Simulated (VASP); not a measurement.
# Ta8O21 (a cell with a defect): single point with PBEsol

The system is Ta8O21 (a cell with a defect).

```
Ta O
1.0
     0.00000   11.98467    3.56968
     5.70205    0.00000    3.56968
     5.70205   11.98467    0.00000
Ta O
8 21
Direct
  0.07677 0.41946 0.76400
  0.59738 0.89869 0.26077
  0.41943 0.07749 0.73955
  0.89895 0.59831 0.24267
  0.23637 0.26004 0.40288
  0.72787 0.76816 0.90717
  0.26019 0.23726 0.10033
  0.76868 0.72918 0.59598
  0.30851 0.68115 0.57811
  0.81507 0.18795 0.07138
  0.18798 0.81555 0.92524
  0.68112 0.30909 0.43224
  0.41471 0.58115 0.19300
  0.91582 0.08160 0.69247
  0.08189 0.91623 0.31001
  0.58076 0.41580 0.81053
  0.40748 0.08981 0.33387
  0.90187 0.59444 0.82885
  0.08857 0.40716 0.17011
  0.59439 0.90281 0.67492
  0.15520 0.34482 0.59112
  0.67115 0.82562 0.09035
  0.34138 0.15328 0.91177
  0.82567 0.67262 0.41233
  0.28220 0.21232 0.68807
  0.74846 0.74866 0.25138
  0.24847 0.24851 0.25150
  0.74843 0.74857 0.75150
  0.21419 0.28445 0.81514
```

```
Program                : VASP 6.6.1
Task                   : single point
Functional             : PBEsol
Potentials or basis    : VASP PAW PBE potentials, release 64 (Ta_pv, O)
Cutoff                 : 520 eV
k mesh                 : 1 × 1 × 1, shifted
Occupations            : gaussian, width 0.01 eV
Spin                   : collinear spin
Starting moments       : [0.0, 0.0, 0.0, 0.0, 0.0, 0.0, 0.0, 0.0, 0.01, 0.01, 0.01, 0.01, 0.0, 0.0, 0.0, 0.0, 0.0, 0.0, 0.0, 0.0, 0.0, 0.0, 0.0, 0.0, 0.34, 0.0, 0.0, 0.0, 0.34] μB
Fixed moment           : 1 μB
Dipole correction      : no
Charge                 : 1
Further INCAR settings : ALGO = Normal; EDIFF = 1e-06; NBANDS = 131; NELECT = 213.0
```

| Property | Result |
| --- | --- |
| Largest force | 0.557 eV/Å |
| Net moment | 1.00 μB per cell |
| Site moments | Ta -0.01, +0.00, -0.00 (each value once); O +0.01, +0.00, -0.00, +0.40 (each value once) μB |
| Valence electrons inside the program's atomic spheres | Ta 9.02, 8.95, 8.97 (each value once); O 5.08, 5.07, 5.05, 5.10, 4.90, 5.06 (each value once) |

Forces in eV/Å, atoms in the order of the input:
```
Ta   0.069  0.099  0.034
Ta   0.150  0.051  0.026
Ta  -0.065 -0.099 -0.022
Ta  -0.141 -0.053 -0.007
Ta   0.102 -0.024  0.026
Ta   0.085  0.005  0.017
Ta  -0.099  0.029 -0.035
Ta  -0.082  0.003 -0.013
O    0.067  0.047  0.022
O    0.046  0.056 -0.036
O   -0.067 -0.045 -0.022
O   -0.050 -0.060  0.034
O    0.066 -0.039 -0.030
O    0.074 -0.042  0.021
O   -0.067  0.043  0.032
O   -0.075  0.045 -0.014
O   -0.114  0.104 -0.014
O   -0.045  0.026 -0.007
O    0.116 -0.109  0.018
O    0.045 -0.030  0.006
O   -0.130 -0.116 -0.035
O   -0.147 -0.105 -0.009
O    0.131  0.122  0.021
O    0.148  0.109 -0.005
O   -0.473 -0.296 -0.001
O   -0.002  0.000 -0.007
O   -0.006 -0.008  0.002
O   -0.008 -0.007  0.001
O    0.471  0.294 -0.004
```

Wall time 32 min on 1 thread of Oxide Virtual Turin-like Processor, on a shared host, peak memory 1.4 GiB.

Caveat: the k points lie up to 0.54 Å⁻¹ apart; the cell carries a net charge on a neutralising background, which shifts energy and pressure; the PAW data sets were made with another functional, which shifts forces and pressure a little; the total moment is fixed, so each spin has its own Fermi level and the state may be an excited one.
